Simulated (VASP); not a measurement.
Set up this calculation in VASP 6.6.1, as the native input.

| Property | Result |
| --- | --- |
| Task | G0W0 quasiparticle levels |
| Functional | LDA |
| Potentials or basis | VASP PAW LDA potentials, release 64 (Al_GW, N_GW) |
| Cutoff | 500 eV |
| k mesh | 6 × 6 × 6 |
| Occupations | gaussian, width 0.01 eV |
| Spin | no spin polarisation |
| Dipole correction | no |
| GW scheme | G0W0 |
| GW iterations | 1 |
| Cutoff of the response function | 60 |
| Frequency points | 48 |
| Empty bands | 54 |
| Further INCAR settings | ALGO = EVGW0; EDIFF = 1e-08; NBANDS = 58 |

AlN:

```
Al N
1.0
     0.00000    2.18488    2.18488
     2.18488    0.00000    2.18488
     2.18488    2.18488    0.00000
Al N
1 1
Direct
  0.00000 0.00000 0.00000
  0.25000 0.25000 0.25000
```

The input as run:

POSCAR

```
AlN
1.0
    0.0000000000      2.1848764125      2.1848764125
    2.1848764125      0.0000000000      2.1848764125
    2.1848764125      2.1848764125      0.0000000000
Al N
1 1
Direct
    0.0000000000      0.0000000000      0.0000000000
    0.2500000000      0.2500000000      0.2500000000
```

INCAR.step1

```
PREC = Accurate ; ENCUT = 500
EDIFF = 1E-8 ; ISMEAR = 0
SIGMA = 0.01 ; LREAL = F
LASPH = T ; NELM = 80
ALGO = Normal ; LWAVE = T
LCHARG = F
```

INCAR.step2

```
PREC = Accurate ; ENCUT = 500
EDIFF = 1E-8 ; ISMEAR = 0
SIGMA = 0.01 ; LREAL = F
LASPH = T ; NELM = 1
ALGO = Exact ; LWAVE = T
LCHARG = F ; NBANDS = 58
LOPTICS = T ; ISTART = 1
```

INCAR.step3

```
PREC = Accurate ; ENCUT = 500
EDIFF = 1E-8 ; ISMEAR = 0
SIGMA = 0.01 ; LREAL = F
LASPH = T ; ALGO = EVGW0
LWAVE = F ; LCHARG = F
NELMGW = 1 ; NBANDS = 58
ENCUTGW = 60 ; NOMEGA = 48
PRECFOCK = Fast ; ISTART = 1
NBANDSGW = 12
```

KPOINTS

```
regular mesh
0
Gamma
  6 6 6
```

Potentials or basis: VASP PAW LDA potentials, release 64 (Al_GW, N_GW).

The run is started by

```bash
$ cat potpaw_LDA.64/Al_GW/POTCAR potpaw_LDA.64/N_GW/POTCAR > POTCAR
$ cp INCAR.step1 INCAR
$ mpirun -np 1 vasp_std > vasp.out
$ cp INCAR.step2 INCAR
$ mpirun -np 1 vasp_std > vasp.out
$ cp INCAR.step3 INCAR
$ mpirun -np 1 vasp_std > vasp.out
```

It gave:

```
Quasiparticle gap                                   : 4.29 eV
Least direct quasiparticle gap                      : 5.37 eV
Band gap of the starting levels on the mesh         : 3.22 eV
Least direct gap of the starting levels on the mesh : 4.22 eV
```

Caveat: the k points lie up to 0.42 Å⁻¹ apart; bands, screening cutoff and mesh are small and nothing is extrapolated, so the quasiparticle values aren't converged.

Run time: 110 s on 1 thread of Intel(R) Xeon(R) Platinum 8488C (Sapphire Rapids), on a shared host, peak memory 0.28 GiB.
